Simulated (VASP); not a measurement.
Here is a VASP 6.6.1 calculation.

The input INCAR:

```
  PREC = Accurate
  ENCUT = 600
  EDIFF = 1E-6
  ISMEAR = 0
  SIGMA = 0.1
  LREAL = False
  LASPH = True
  NELM = 100
  ALGO = Normal
  ISIF = 4
  LWAVE = False
  LCHARG = False
  GGA = PE
  IVDW = 12
  IBRION = 2
  NSW = 50
  EDIFFG = -0.01
```

The input KPOINTS:

```
Automatic mesh
0
Gamma
  18 18 18
```

File POSCAR:

```
P
1.0
    2.3829428420      0.0000000000      0.0000000000
    0.0000000000      2.3829428420      0.0000000000
    0.0000000000      0.0000000000      2.3830500912
P
1
Direct
    0.0000000000      0.0000000000      0.0000000000
```

Potentials or basis: VASP PAW PBE potentials, release 64 (P).

The run is started by

```bash
$ cat potpaw_PBE.64/P/POTCAR > POTCAR
$ mpirun -np 1 vasp_std > vasp.out
```

Predict the dispersion energy per atom.

-0.522 eV.

Estimate the band gap on the k mesh.

zero (an odd number of electrons rules out a gap without spin polarisation).

Final structure:
```yaml
crystal:
  lattice:
    - [2.38294, 0.00000, 0.00000]
    - [0.00000, 2.38294, 0.00000]
    - [0.00000, 0.00000, 2.38305]
  atoms:
    - { symbol: P, position: [0.00000, 0.00000, 0.00000] }
```

Caveat: an odd number of electrons without spin polarisation forces a metal; a magnetic or distorted state may lie lower.

Run time: the PBE+D3(BJ) cell relaxation behind this took 14 s on one MPI rank of Intel Xeon 6975P-C (Granite Rapids). The host was shared, so the time is rough.
